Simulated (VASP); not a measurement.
A run of VASP 6.6.1 is set up as follows.

Contents of INCAR:

```
SYSTEM = TiSi2
  PREC = Accurate
  ENCUT = 520
  EDIFF = 1E-7
  ISMEAR = 1
  SIGMA = 0.1
  LREAL = Auto
  LASPH = .True.
  NELM = 80
  ALGO = Normal
  ISIF = 2
  LWAVE = .False.
  LCHARG = .True.
  GGA = PE
  LELF = .True.
  LVHAR = .True.
  NBANDS = 190
```

Contents of KPOINTS:

```
regular mesh
0
Gamma
  1 1 1
  0 0 0
```

Contents of POSCAR:

```
TiSi2
1.0
    4.8081252051      8.2721766667      0.0000000000
    4.8081252051     -8.2721766667      0.0000000000
   -4.8081252051      0.0000000000     -8.5559772538
Ti Si
16 32
Direct
    0.2500000000      0.2500000000      0.0000000000
    0.3750000000      0.1250000000      0.2500000000
    0.2500000000      0.2500000000      0.5000000000
    0.3750000000      0.1250000000      0.7500000000
    0.2500000000      0.7500000000      0.0000000000
    0.3750000000      0.6250000000      0.2500000000
    0.2500000000      0.7500000000      0.5000000000
    0.3750000000      0.6250000000      0.7500000000
    0.7500000000      0.2500000000      0.0000000000
    0.8750000000      0.1250000000      0.2500000000
    0.7500000000      0.2500000000      0.5000000000
    0.8750000000      0.1250000000      0.7500000000
    0.7500000000      0.7500000000      0.0000000000
    0.8750000000      0.6250000000      0.2500000000
    0.7500000000      0.7500000000      0.5000000000
    0.8750000000      0.6250000000      0.7500000000
    0.4183743433      0.0816256567      0.0000000000
    0.0816256567      0.4183743433      0.0000000000
    0.0433743433      0.4566256567      0.2500000000
    0.2066256567      0.2933743433      0.2500000000
    0.4183743433      0.0816256567      0.5000000000
    0.0816256567      0.4183743433      0.5000000000
    0.0433743433      0.4566256567      0.7500000000
    0.2066256567      0.2933743433      0.7500000000
    0.4183743433      0.5816256567      0.0000000000
    0.0816256567      0.9183743433      0.0000000000
    0.0433743433      0.9566256567      0.2500000000
    0.2066256567      0.7933743433      0.2500000000
    0.4183743433      0.5816256567      0.5000000000
    0.0816256567      0.9183743433      0.5000000000
    0.0433743433      0.9566256567      0.7500000000
    0.2066256567      0.7933743433      0.7500000000
    0.9183743433      0.0816256567      0.0000000000
    0.5816256567      0.4183743433      0.0000000000
    0.5433743433      0.4566256567      0.2500000000
    0.7066256567      0.2933743433      0.2500000000
    0.9183743433      0.0816256567      0.5000000000
    0.5816256567      0.4183743433      0.5000000000
    0.5433743433      0.4566256567      0.7500000000
    0.7066256567      0.2933743433      0.7500000000
    0.9183743433      0.5816256567      0.0000000000
    0.5816256567      0.9183743433      0.0000000000
    0.5433743433      0.9566256567      0.2500000000
    0.7066256567      0.7933743433      0.2500000000
    0.9183743433      0.5816256567      0.5000000000
    0.5816256567      0.9183743433      0.5000000000
    0.5433743433      0.9566256567      0.7500000000
    0.7066256567      0.7933743433      0.7500000000
```

Potentials or basis: VASP PAW PBE potentials, release 64 (Ti_sv, Si).

The run is started by

```sh
$ cat potpaw_PBE.64/Ti_sv/POTCAR potpaw_PBE.64/Si/POTCAR > POTCAR
$ mpirun -np 1 vasp_gam > vasp.out
```

**Question.** Predict the largest force.

**Answer.** 0.590 eV/Å.

**Question.** Predict the pressure.

**Answer.** -1.5 GPa.

Stress tensor (GPa, compression positive):
```
-0.56  0.00  0.00
 0.00 -3.54  0.00
 0.00  0.00 -0.39
```

Caveat: the k points lie up to 0.84 Å⁻¹ apart, too coarse for converged energies, forces and pressures.

Time and hardware: the PBE single point behind this (48 atoms in its input) took 2.2 min of wall time on one MPI rank of AMD EPYC 9R45 (Zen 5). The host was shared with other jobs, which can slow a run.
